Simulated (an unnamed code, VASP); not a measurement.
# Two plane-wave programs on TiS2

```xyz
3
Lattice="3.2832 0.0000 0.0000 -1.6416 2.8433 0.0000 0.0000 0.0000 24.2200" Properties=species:S:1:pos:R:3 pbc="T T T"
S     0.0000    0.0000   13.7476
S     1.6416    0.9478   16.6152
Ti    0.0000    1.8955   15.1796
```

Alike in both runs: task single point; functional LDA; k mesh 12 × 12 × 1; occupations gaussian, width 0.04 eV; no spin polarisation.

```csv
,VASP,unnamed code
version,VASP 6.6.1,unnamed code
potentials or method,"VASP PAW LDA potentials, release 64 (S, Ti_sv), cutoff 400 eV","scalar-relativistic, plane waves, PAW"
valence electrons in the cell,24,24
```

|  | VASP | unnamed code | unnamed code less VASP |
| --- | --- | --- | --- |
| gap on the k mesh at the Fermi level (eV) | none | none | - |
| rms of the force components (eV/Å) | 0.015 | 0.023 | +0.0087 |

LDA's correlation is that of Perdew and Zunger in VASP and of Perdew and Wang (1992) in the unnamed code. A gap of «none» marks a metal or a gap that the smearing closes. The unnamed code's warnings: xc potential rough in thin density.

Cost of the runs:

|  | VASP | unnamed code |
| --- | --- | --- |
| wall time | not given | 7.9 s |
| run on | 1 core | 2 threads |
| processor | Intel Xeon 8259CL | Intel Xeon Platinum 8259CL (Skylake/Cascade Lake) |
| launch command | `mpirun -np 1 vasp_std > vasp.out` | `dft run input.yaml --threads 2 --pin off --max-ram 5120MiB --backend cpu --events-out ev --progress --plain --runs-dir out` |

Each run was timed once on a host shared with other jobs, which can slow it. A time includes anything else that the run computed. The unnamed code was a development build.
